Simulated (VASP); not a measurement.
# Pt (P6_3/mmc) in VASP: single point with PBEsol

Aim: the single point of Pt with PBEsol.

Program: VASP 6.6.1. These are calculated values, not measurements. Logs are shortened: lines on timing, memory, paths and dates and some standing lists are left out, and cuts for length are marked.

### Step 1. The cell of the first run

It takes space group P6_3/mmc (No. 194, hexagonal). The conventional cell has a = 2.725 Å, b = 2.725 Å, c = 4.706 Å, α = 90.00°, β = 90.00°, γ = 120.00°. Pt (site symmetry -6m2) has 12 Pt at 2.73 to 2.83 Å within 3.6 Å.

This isn't the form of Pt at room conditions, which is fcc.

### Step 2. Single point, PBEsol

Contents of INCAR:

```
PREC = Accurate
ENCUT = 500
EDIFF = 1E-6
ISMEAR = 0
SIGMA = 0.1
LREAL = F
LASPH = T
NELM = 120
ALGO = Normal
ISIF = 2
LWAVE = F
LCHARG = F
GGA = PS
NBANDS = 17
GGA_COMPAT = F
```

Contents of KPOINTS:

```
regular mesh
0
Gamma
  18 18 10
```

Contents of POSCAR:

```
Pt
1.0
    2.7252415972      0.0000000000      0.0000000000
   -1.3626207986      2.3601284547      0.0000000000
    0.0000000000      0.0000000000      4.7058832318
Pt
2
Direct
    0.3333333333      0.6666666667      0.2500000000
    0.6666666667      0.3333333333      0.7500000000
```

Potentials or basis: VASP PAW PBE potentials, release 64 (Pt).

On the command line:

```console
$ cat potpaw_PBE.64/Pt/POTCAR > POTCAR
$ mpirun -np 1 vasp_std > vasp.out
```

OUTCAR:

```text
PREC = Accurate
   ENCUT = 500
   EDIFF = 1E-6
   ISMEAR = 0
   LREAL = F
   LASPH = T
   NELM = 120
   ISIF = 2
   GGA = PS

 ion  position               nearest neighbor table
   1  0.333  0.667  0.250-   2 2.83   2 2.83   2 2.83   2 2.83   2 2.83   2 2.83
   2  0.667  0.333  0.750-   1 2.83   1 2.83   1 2.83   1 2.83   1 2.83   1 2.83

  LATTYP: Found a hexagonal cell.
 ALAT       =     2.7252415972
 C/A-ratio  =     1.7267765312

  Lattice vectors:

 A1 = (   2.7252415972,   0.0000000000,   0.0000000000)
 A2 = (  -1.3626207986,   2.3601284547,   0.0000000000)
 A3 = (   0.0000000000,   0.0000000000,   4.7058832318)

Analysis of symmetry for initial positions (statically):
=====================================================================
 Subroutine PRICEL returns:
 Original cell was already a primitive cell.

 Routine SETGRP: Setting up the symmetry group for a
 hexagonal supercell.

 Subroutine GETGRP returns: Found 24 space group operations
 (whereof 12 operations were pure point group operations)
 out of a pool of 24 trial point group operations.

The static configuration has the point symmetry D_3d.
 The point group associated with its full space group is D_6h.

Analysis of symmetry for dynamics (positions and initial velocities):
=====================================================================
 Subroutine PRICEL returns:
 Original cell was already a primitive cell.

 Routine SETGRP: Setting up the symmetry group for a
 hexagonal supercell.

 Subroutine GETGRP returns: Found 24 space group operations
 (whereof 12 operations were pure point group operations)
 out of a pool of 24 trial point group operations.

The dynamic configuration has the point symmetry D_3d.
 The point group associated with its full space group is D_6h.

 Subroutine INISYM returns: Found 24 space group operations
 (whereof 12 operations are pure point group operations),
 and found     1 'primitive' translations

----------------------------------------------------------------------------------------

                                     Primitive cell

  volume of cell :      30.2679

  direct lattice vectors                    reciprocal lattice vectors
     2.725241597  0.000000000  0.000000000     0.366939944  0.211852876  0.000000000
[... 81 lines left out ...]
   LNONCOLLINEAR =      F non collinear calculations
   LSORBIT =      F    spin-orbit coupling
   LASPH  =      T    aspherical Exc in radial PAW
   ENCUT  =  500.0 eV  36.75 Ry    6.06 a.u.   4.97  4.97  8.58*2*pi/ulx,y,z
   NELM   =    120;   NELMIN=  2; NELMDL= -5     # of ELM steps
   EDIFF  = 0.1E-05   stopping-criterion for ELM
   LREAL  =      F    real-space projection
   EDIFFG = 0.1E-04   stopping-criterion for IOM
   NSW    =      0    number of steps for IOM
   IBRION =     -1    ionic relax: 0-MD 1-quasi-New 2-CG
   NFREE  =      0    steps in history (QN), initial steepest desc. (CG)
   ISIF   =      2    stress and relaxation
   ISYM   =      2    0-nonsym 1-usesym 2-fastsym
   POTIM  = 0.5000    time-step for ionic-motion
   TEBEG  =    0.0;   TEEND  =   0.0 temperature during run
   PSTRESS=    0.0 pullay stress
   NELECT =      20.0000    total number of electrons
   NUPDOWN=      -1.0000    fix difference up-down
   EMIN   =  10.00;   EMAX   =-10.00  energy-range for DOS
   EFERMI =   0.00;   METHOD = LEGACY
   ISMEAR =     0;   SIGMA  =   0.10  broadening in eV -4-tet -1-fermi 0-gaus
   EFERMI_NEDOS =   21; number of points for ismear=-14 and -15
   IALGO  =     38    algorithm
   IMIX   =      4    mixing-type and parameters
     AMIX     =   0.40;   BMIX     =  1.00
     AMIX_MAG =   1.60;   BMIX_MAG =  1.00
  volume/ion in A,a.u.               =      15.13       102.13
  Fermi-wavevector in a.u.,A,eV,Ry     =   1.425906  2.694572 27.663473  2.033208
  Thomas-Fermi vector in A             =   2.546240
   LORBIT       =      0    0 simple, 1 ext, 2 COOP (PROOUT), +10 PAW based schemes
   GGA     = PS    functional components
   LHFCALC =     F    Hartree Fock is set to
   AEXX    =    0.0000 exact exchange contribution
   IVDW    =     0    specifies the selected vdW correction
   LEPSILON=     F    determine dielectric tensor
   LRPA    =     F    only Hartree local field effects (RPA)
 non-spin polarized calculation
 Gauss-broadening in eV      SIGMA  =   0.10
  energy-cutoff  :      500.00
  volume of cell :       30.27
 maximum number of plane-waves:       786
 NGX is ok and might be reduce to    20

 number of electron      20.0000000 magnetization

 Free energy of the ion-electron system (eV)
  ---------------------------------------------------
  ext. energy  EPLUGINS =         0.00000000
  ---------------------------------------------------
  free energy    TOTEN  =       -13.80883039 eV

  energy without entropy =      -13.79001156  energy(sigma->0) =      -13.79942098

 E-fermi :  10.9985     XC(G=0): -13.6032

 val. band max:       10.9982673150   @ k =   0.3889   0.1667   0.1000
 cond. band min:      11.0007182532   @ k =   0.2222   0.1667   0.4000
 fundamental gap:      0.0024509382
 Fermi energy:        10.9984721844

 k-point     1 :       0.0000    0.0000    0.0000
  band No.  band energies     occupation
      1       0.7687      2.00000
      2       3.4956      2.00000
      3       6.8102      2.00000
      4       7.3298      2.00000
      5       7.3298      2.00000
      6       7.7332      2.00000
[... 457 lines left out ...]
      4       7.3179      2.00000
      5       7.4867      2.00000
      6       7.5940      2.00000
[... 9 lines left out ...]
     16      23.5160      0.00000
     17      25.0229      0.00000

 [... further k-points ...]

------------------------ aborting loop because EDIFF is reached ----------------------------------------

  FORCE on cell =-STRESS in cart. coord.  units (eV):
  Direction    XX          YY          ZZ          XY          YZ          ZX
  --------------------------------------------------------------------------------------
  -------------------------------------------------------------------------------------
  Total       -0.0560898     -0.0560898     -0.0858162     -0.0000000      0.0000000      0.0000000
  in kB       -2.9690183     -2.9690183     -4.5425320     -0.0000000      0.0000000      0.0000000
  external PRESSURE =      -3.4935228 kB  Pullay stress =       0.0000000 kB

 VOLUME and BASIS-vectors are now :
 -----------------------------------------------------------------------------
  energy-cutoff  :      500.00
  volume of cell :       30.27
      direct lattice vectors                 reciprocal lattice vectors
     2.725241597  0.000000000  0.000000000     0.366939944  0.211852876  0.000000000
    -1.362620799  2.360128455  0.000000000     0.000000000  0.423705751  0.000000000
     0.000000000  0.000000000  4.705883232     0.000000000  0.000000000  0.212499960

 POSITION                                       TOTAL-FORCE (eV/Angst)
 -----------------------------------------------------------------------------------
     -0.00000      1.57342      1.17647        -0.000000     -0.000000      0.000000
      1.36262      0.78671      3.52941         0.000000      0.000000      0.000000
 -----------------------------------------------------------------------------------
    total drift:                               -0.000000      0.000000     -0.000000

  FREE ENERGIE OF THE ION-ELECTRON SYSTEM (eV)
  ---------------------------------------------------
  free  energy   TOTEN  =       -13.8088303905 eV

  energy  without entropy=      -13.7900115624  energy(sigma->0) =      -13.79942098
```

OSZICAR:

```text
N       E                     dE             d eps       ncg     rms          rms(c)
DAV:   1     0.992280754884E+02    0.99228E+02   -0.10262E+04  7564   0.110E+03
DAV:   2    -0.128614972302E+02   -0.11209E+03   -0.10660E+03  8183   0.243E+02
DAV:   3    -0.147047071901E+02   -0.18432E+01   -0.18179E+01  9289   0.311E+01
DAV:   4    -0.147141865427E+02   -0.94794E-02   -0.94772E-02  8935   0.231E+00
DAV:   5    -0.147142770089E+02   -0.90466E-04   -0.90464E-04  9268   0.236E-01    0.188E+01
DAV:   6    -0.139058650227E+02    0.80841E+00   -0.12229E+00  7876   0.986E+00    0.964E+00
DAV:   7    -0.138182586777E+02    0.87606E-01   -0.23860E-01  8937   0.432E+00    0.306E+00
DAV:   8    -0.138094885510E+02    0.87701E-02   -0.28783E-02  8216   0.142E+00    0.990E-01
DAV:   9    -0.138088207566E+02    0.66779E-03   -0.75696E-04  8645   0.238E-01    0.642E-02
DAV:  10    -0.138088284003E+02   -0.76436E-05   -0.11368E-05  9347   0.216E-02    0.741E-03
DAV:  11    -0.138088303305E+02   -0.19303E-05   -0.78167E-07  5331   0.709E-03    0.549E-03
DAV:  12    -0.138088303905E+02   -0.60009E-07   -0.10396E-07  4067   0.293E-03
   1 F= -.13808830E+02 E0= -.13799421E+02  d E =-.188188E-01
```

stdout:

```text
POSCAR found type information on POSCAR Pt
 POSCAR found :  1 types and       2 ions
 scaLAPACK will be used
 -----------------------------------------------------------------------------
|                                                                             |
|                                                                             |
|     You enforced a specific xc type in the INCAR file but a different       |
|     I HOPE YOU KNOW WHAT YOU ARE DOING!                                     |
|                                                                             |
 -----------------------------------------------------------------------------

 LDA part: xc-table for (Slater+PW92), standard interpolation
 POSCAR, INCAR and KPOINTS ok, starting setup
 FFT: planning ... GRIDC
 FFT: planning ... GRID_SOFT
 FFT: planning ... GRID
 WAVECAR not read
 entering main loop
```

It took 52 s on 1 thread of Intel Xeon 8481C, shared host; peak memory 0.21 GiB.

What came out:

| Property | Result |
| --- | --- |
| Free energy | -13.8088 eV |
| Pressure | -0.3 GPa |
| Band gap on the k mesh | zero (bands 10 and 11 overlap by 1.37 eV) |

Stress tensor (GPa, compression positive):
```
-0.30  0.00  0.00
 0.00 -0.30  0.00
 0.00  0.00 -0.45
```

Caveat: the PAW data sets were made with another functional, which shifts forces and pressure a little; spin-orbit coupling is left out, which moves the levels of the heavy elements.
